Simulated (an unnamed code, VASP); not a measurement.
Two plane-wave programs on KBr

```
K Br
1.0
     3.92576    0.00000    0.00000
     0.00000    3.92576    0.00000
     0.00000    0.00000    7.85152
K Br
2 2
Direct
  0.00000 0.00000 0.00000
  0.00000 0.00000 0.50000
  0.50000 0.50000 0.25000
  0.50000 0.50000 0.75000
```

Change from the starting cell: mode 4 frozen in at +0.000 Å, equal normal strain along x, y and z +0.0250.

Alike in both runs: task single point; functional LDA; k mesh 6 × 6 × 4; occupations gaussian, width 0.05 eV; no spin polarisation.

|  | VASP | unnamed code |
| --- | --- | --- |
| version | VASP 6.6.1 | unnamed code |
| potentials or method | VASP PAW LDA potentials, release 64 (K_sv, Br) | scalar-relativistic, plane waves, PAW |
| plane-wave cutoff (eV) | 520 | 420 |
| valence electrons in the cell | 32 | 32 |

```tsv
	VASP	unnamed code	unnamed code less VASP
gap on the k mesh at the Fermi level (eV)	3.76	3.75	-0.010
least direct gap on the mesh (eV)	4.06	4.04	-0.011
pressure (GPa)	-1.5	-1.5	-0.06
```

LDA's correlation is that of Perdew and Zunger in VASP and of Perdew and Wang (1992) in the unnamed code.

Time and hardware:

- unnamed code: 4 s of wall time on 1 thread of an Arm Neoverse V1, started by `dft run input.yaml --threads 1 --pin off --max-ram 2048MiB --backend cpu --events-out ev --progress --plain --runs-dir out`.

Each time is that of a single run on a host shared with other jobs, which can slow it. A time includes anything else that the run computed. The unnamed code was a development build. These times show the scale of the cost.
